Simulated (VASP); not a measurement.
# Pd (Im-3m) in VASP: a series of runs

Runs on Pd. Level: r2SCAN. Tasks: single point.

All numbers are computed with VASP 6.6.1; they aren't measurements. Logs are shortened: lines on timing, memory, paths and dates and some standing lists are left out, and cuts for length are marked.

### Step 1. The cell of the first run

The structure is cubic, space group Im-3m (No. 229). Conventional cell: a = 2.914 Å, b = 2.914 Å, c = 2.914 Å, α = 90.00°, β = 90.00°, γ = 90.00°. Within 3.3 Å of Pd (site symmetry m-3m) lie 14 Pd at 2.52 to 2.91 Å.

This isn't the form of Pd at room conditions, which is fcc.

### Step 2. Single point, r2SCAN

File POSCAR:

```
Pd
1.0
    1.4570368993      1.4570368993      1.4570368993
   -1.4570368993      1.4570368993      1.4570368993
   -1.4570368993     -1.4570368993      1.4570368993
Pd
1
Direct
    0.0000000000      0.0000000000      0.0000000000
```

File INCAR.step1:

```
SYSTEM = Pd
PREC = Accurate
ENCUT = 550
ISMEAR = -1
SIGMA = 0.1
LREAL = .False.
LASPH = .True.
NELM = 120
NBANDS = 11
GGA = PE
ALGO = Normal
EDIFF = 1E-5
LWAVE = .True.
LCHARG = .False.
GGA_COMPAT = .False.
```

File INCAR.step2:

```
SYSTEM = Pd
PREC = Accurate
ENCUT = 550
EDIFF = 1E-6
ISMEAR = -1
SIGMA = 0.1
LREAL = .False.
LASPH = .True.
NELM = 120
ALGO = Normal
ISIF = 2
LWAVE = .False.
LCHARG = .True.
METAGGA = R2SCAN
LMIXTAU = .True.
LELF = .True.
LVHAR = .True.
NBANDS = 11
ISTART = 1
GGA_COMPAT = .False.
```

File KPOINTS:

```
regular mesh
0
Gamma
  12 12 12
  0 0 0
```

Potentials or basis: VASP PAW PBE potentials, release 64 (Pd).

On the command line:

```console
$ cat potpaw_PBE.64/Pd/POTCAR > POTCAR
$ cp INCAR.step1 INCAR
$ mpirun -np 1 vasp_std > vasp.out
$ cp INCAR.step2 INCAR
$ mpirun -np 1 vasp_std > vasp.out
```

OUTCAR:

```text
SYSTEM = Pd
   PREC = Accurate
   ENCUT = 550
   EDIFF = 1E-6
   ISMEAR = -1
   LREAL = .False.
   LASPH = .True.
   NELM = 120
   ISIF = 2
   METAGGA = R2SCAN
   ISTART = 1

 ion  position               nearest neighbor table
   1  0.000  0.000  0.000-

  LATTYP: Found a body centered cubic cell.
 ALAT       =     2.9140737986

  Lattice vectors:

 A1 = (   1.4570368993,  -1.4570368993,  -1.4570368993)
 A2 = (   1.4570368993,   1.4570368993,   1.4570368993)
 A3 = (  -1.4570368993,  -1.4570368993,   1.4570368993)

Analysis of symmetry for initial positions (statically):
=====================================================================
 Subroutine PRICEL returns:
 Original cell was already a primitive cell.

 Routine SETGRP: Setting up the symmetry group for a
 body centered cubic supercell.

 Subroutine GETGRP returns: Found 48 space group operations
 (whereof 48 operations were pure point group operations)
 out of a pool of 48 trial point group operations.

The static configuration has the point symmetry O_h .

Analysis of symmetry for dynamics (positions and initial velocities):
=====================================================================
 Subroutine PRICEL returns:
 Original cell was already a primitive cell.

 Routine SETGRP: Setting up the symmetry group for a
 body centered cubic supercell.

 Subroutine GETGRP returns: Found 48 space group operations
 (whereof 48 operations were pure point group operations)
 out of a pool of 48 trial point group operations.

The dynamic configuration has the point symmetry O_h .

 Subroutine INISYM returns: Found 48 space group operations
 (whereof 48 operations are pure point group operations),
 and found     1 'primitive' translations

----------------------------------------------------------------------------------------

                                     Primitive cell

  volume of cell :      12.3729

  direct lattice vectors                    reciprocal lattice vectors
     1.457036899  1.457036899  1.457036899     0.343162208  0.000000000  0.343162208
    -1.457036899  1.457036899  1.457036899    -0.343162208  0.343162208  0.000000000
    -1.457036899 -1.457036899  1.457036899     0.000000000 -0.343162208  0.343162208

  length of vectors
     2.523661938  2.523661938  2.523661938     0.485304649  0.485304649  0.485304649

  position of ions in fractional coordinates (direct lattice)
[... 81 lines left out ...]
   IBRION =     -1    ionic relax: 0-MD 1-quasi-New 2-CG
   NFREE  =      0    steps in history (QN), initial steepest desc. (CG)
   ISIF   =      2    stress and relaxation
   ISYM   =      2    0-nonsym 1-usesym 2-fastsym
   POTIM  = 0.5000    time-step for ionic-motion
   TEBEG  =    0.0;   TEEND  =   0.0 temperature during run
   PSTRESS=    0.0 pullay stress
   NELECT =      10.0000    total number of electrons
   NUPDOWN=      -1.0000    fix difference up-down
   EMIN   =  10.00;   EMAX   =-10.00  energy-range for DOS
   EFERMI =   0.00;   METHOD = LEGACY
   ISMEAR =    -1;   SIGMA  =   0.10  broadening in eV -4-tet -1-fermi 0-gaus
   EFERMI_NEDOS =   21; number of points for ismear=-14 and -15
   IALGO  =     38    algorithm
   IMIX   =      4    mixing-type and parameters
     AMIX     =   0.40;   BMIX     =  1.00
     AMIX_MAG =   1.60;   BMIX_MAG =  1.00
  volume/ion in A,a.u.               =      12.37        83.50
  Fermi-wavevector in a.u.,A,eV,Ry     =   1.524934  2.881707 31.639296  2.325423
  Thomas-Fermi vector in A             =   2.633173
   LORBIT       =      0    0 simple, 1 ext, 2 COOP (PROOUT), +10 PAW based schemes
   METAGGA = R2SCAN    functional components
   LHFCALC =     F    Hartree Fock is set to
   AEXX    =    0.0000 exact exchange contribution
   IVDW    =     0    specifies the selected vdW correction
   LEPSILON=     F    determine dielectric tensor
   LRPA    =     F    only Hartree local field effects (RPA)
 non-spin polarized calculation
  energy-cutoff  :      550.00
  volume of cell :       12.37
 maximum number of plane-waves:       371
   NGX =  9   NGY =  9   NGZ =  9

 number of electron       9.9999995 magnetization

 Free energy of the ion-electron system (eV)
  ---------------------------------------------------
  ext. energy  EPLUGINS =         0.00000000
  ---------------------------------------------------
  free energy    TOTEN  =       -22.50003020 eV

  energy without entropy =      -22.47186578  energy(sigma->0) =      -22.48594799

 E-fermi :  12.8620     XC(G=0): -15.4584

 val. band max:       12.8556371722   @ k =   0.4167   0.3333   0.3333
 cond. band min:      12.8735990385   @ k =   0.4167   0.4167   0.4167
 fundamental gap:      0.0179618663
 Fermi energy:        12.8619560780

 k-point     1 :       0.0000    0.0000    0.0000
  band No.  band energies     occupation
      1       4.2057      2.00000
      2       8.8678      2.00000
      3       8.8678      2.00000
      4       8.8678      2.00000
      5      11.4853      2.00000
      6      11.4853      2.00000
      7      33.5009      0.00000
      8      33.5009      0.00000
      9      33.5009      0.00000
     10      34.9640      0.00000
     11      44.5880      0.00000
[... 309 lines left out ...]
 k-point    24 :       0.4167    0.0833    0.0833
  band No.  band energies     occupation
      1       6.1396      2.00000
      2       7.5958      2.00000
      3      10.4019      2.00000
      4      11.2433      2.00000
      5      13.2880      0.02783
      6      14.4304      0.00000
      7      24.5951      0.00000
      8      30.0059      0.00000
      9      33.5665      0.00000
     10      34.9722      0.00000
     11      40.8579      0.00000

 [... further k-points ...]

------------------------ aborting loop because EDIFF is reached ----------------------------------------

  FORCE on cell =-STRESS in cart. coord.  units (eV):
  Direction    XX          YY          ZZ          XY          YZ          ZX
  --------------------------------------------------------------------------------------
  -------------------------------------------------------------------------------------
  Total        4.7748530      4.7748530      4.7748530      0.0000000      0.0000000      0.0000000
  in kB      618.2995707    618.2995707    618.2995707      0.0000000      0.0000000      0.0000000
  external PRESSURE =     618.2995707 kB  Pullay stress =       0.0000000 kB

 VOLUME and BASIS-vectors are now :
 -----------------------------------------------------------------------------
  energy-cutoff  :      550.00
  volume of cell :       12.37
      direct lattice vectors                 reciprocal lattice vectors
     1.457036899  1.457036899  1.457036899     0.343162208  0.000000000  0.343162208
    -1.457036899  1.457036899  1.457036899    -0.343162208  0.343162208  0.000000000
    -1.457036899 -1.457036899  1.457036899     0.000000000 -0.343162208  0.343162208

 POSITION                                       TOTAL-FORCE (eV/Angst)
 -----------------------------------------------------------------------------------
      0.00000      0.00000      0.00000         0.000000      0.000000     -0.000000
 -----------------------------------------------------------------------------------
    total drift:                               -0.000000      0.000000      0.000000

  FREE ENERGIE OF THE ION-ELECTRON SYSTEM (eV)
  ---------------------------------------------------
  free  energy   TOTEN  =       -22.5000302044 eV

  energy  without entropy=      -22.4718657757  energy(sigma->0) =      -22.48594799
```

OUTCAR.step1:

```text
SYSTEM = Pd
   PREC = Accurate
   ENCUT = 550
   ISMEAR = -1
   LREAL = .False.
   LASPH = .True.
[... 554 lines left out ...]
 -----------------------------------------------------------------------------------
      0.00000      0.00000      0.00000        -0.000000     -0.000000     -0.000000
 -----------------------------------------------------------------------------------
    total drift:                               -0.000000      0.000000      0.000000

  FREE ENERGIE OF THE ION-ELECTRON SYSTEM (eV)
  ---------------------------------------------------
  free  energy   TOTEN  =        -4.6978413536 eV

  energy  without entropy=       -4.6680328392  energy(sigma->0) =       -4.68293710
```

OSZICAR.step1:

```text
N       E                     dE             d eps       ncg     rms          rms(c)
DAV:   1     0.448430873310E+02    0.44843E+02   -0.55037E+03  1584   0.920E+02
DAV:   2    -0.449243203482E+01   -0.49336E+02   -0.47694E+02  1703   0.193E+02
DAV:   3    -0.498739625418E+01   -0.49496E+00   -0.49452E+00  1955   0.216E+01
DAV:   4    -0.498886769873E+01   -0.14714E-02   -0.14713E-02  1945   0.120E+00
DAV:   5    -0.498887880319E+01   -0.11104E-04   -0.11105E-04  1981   0.997E-02    0.129E+01
DAV:   6    -0.473429985198E+01    0.25458E+00   -0.66051E-01  1965   0.708E+00    0.671E+00
DAV:   7    -0.470335301724E+01    0.30947E-01   -0.65412E-02  2063   0.199E+00    0.252E+00
DAV:   8    -0.469794494174E+01    0.54081E-02   -0.64074E-03  1892   0.805E-01    0.152E-01
DAV:   9    -0.469783435997E+01    0.11058E-03   -0.50263E-04  1983   0.202E-01    0.222E-02
DAV:  10    -0.469784135357E+01   -0.69936E-05   -0.10026E-05  1724   0.306E-02
   1 F= -.46978414E+01 E0= -.46829371E+01  d E =-.298085E-01
```

Run time: 30 s. Hardware: 1 thread of Intel Xeon 8481C, shared host; peak memory 0.14 GiB.

Results:

```
Free energy            : -22.5000 eV
Pressure               : 61.8 GPa
Band gap on the k mesh : zero (bands 5 and 6 overlap by 2.45 eV)
```

Caveat: the cell stands under pressure; the PAW data sets were made with another functional, which shifts forces and pressure a little.

### Step 3. Single point, r2SCAN

This run uses another cell than the first one, of 12.98 Å³/atom.

File POSCAR:

```
Pd
1.0
    1.4803437506      1.4803437506      1.4803437506
   -1.4803437506      1.4803437506      1.4803437506
   -1.4803437506     -1.4803437506      1.4803437506
Pd
1
Direct
    0.0000000000      0.0000000000      0.0000000000
```

File INCAR.step1:

```
SYSTEM = Pd
ALGO = Normal
EDIFF = 1E-5
ENCUT = 550
GGA = PE
GGA_COMPAT = .FALSE.
ISMEAR = -1
LASPH = .TRUE.
LCHARG = .FALSE.
LREAL = .FALSE.
LWAVE = .TRUE.
NBANDS = 11
NELM = 120
PREC = Accurate
SIGMA = 0.1
```

File INCAR.step2:

```
SYSTEM = Pd
ALGO = Normal
EDIFF = 1E-6
ENCUT = 550
GGA_COMPAT = .FALSE.
ISIF = 2
ISMEAR = -1
ISTART = 1
LASPH = .TRUE.
LCHARG = .FALSE.
LMIXTAU = .TRUE.
LREAL = .FALSE.
LWAVE = .FALSE.
METAGGA = R2SCAN
NBANDS = 11
NELM = 120
PREC = Accurate
SIGMA = 0.1
```

File KPOINTS:

```
k-points
0
G
  12 12 12
  0 0 0
```

Potentials or basis: VASP PAW PBE potentials, release 64 (Pd).

On the command line:

```console
$ cat potpaw_PBE.64/Pd/POTCAR > POTCAR
$ cp INCAR.step1 INCAR
$ mpirun -np 1 vasp_std > vasp.out
$ cp INCAR.step2 INCAR
$ mpirun -np 1 vasp_std > vasp.out
```

Wall time 55 s (1 thread of Intel Xeon 8481C, shared host); peak memory 0.13 GiB.

The run converged. Its results:

| Property | Result |
| --- | --- |
| Free energy | -22.6930 eV |
| Pressure | 41.4 GPa |
| Band gap on the k mesh | zero (bands 5 and 6 overlap by 2.25 eV) |

Levels at points of the mesh, in eV from the Fermi level:
```csv
k point,band 3,band 4,band 5,band 6,band 7,band 8
"(0.00, 0.00, 0.00)",-3.71,-3.71,-1.28,-1.28,20.60,20.60
"(0.50, 0.00, 0.00)",-1.32,-0.95,0.83,1.46,9.64,16.23
"(0.50, 0.50, 0.50)",0.33,0.33,0.33,10.40,10.40,10.40
```

Caveat: the cell stands under pressure; the PAW data sets were made with another functional, which shifts forces and pressure a little.
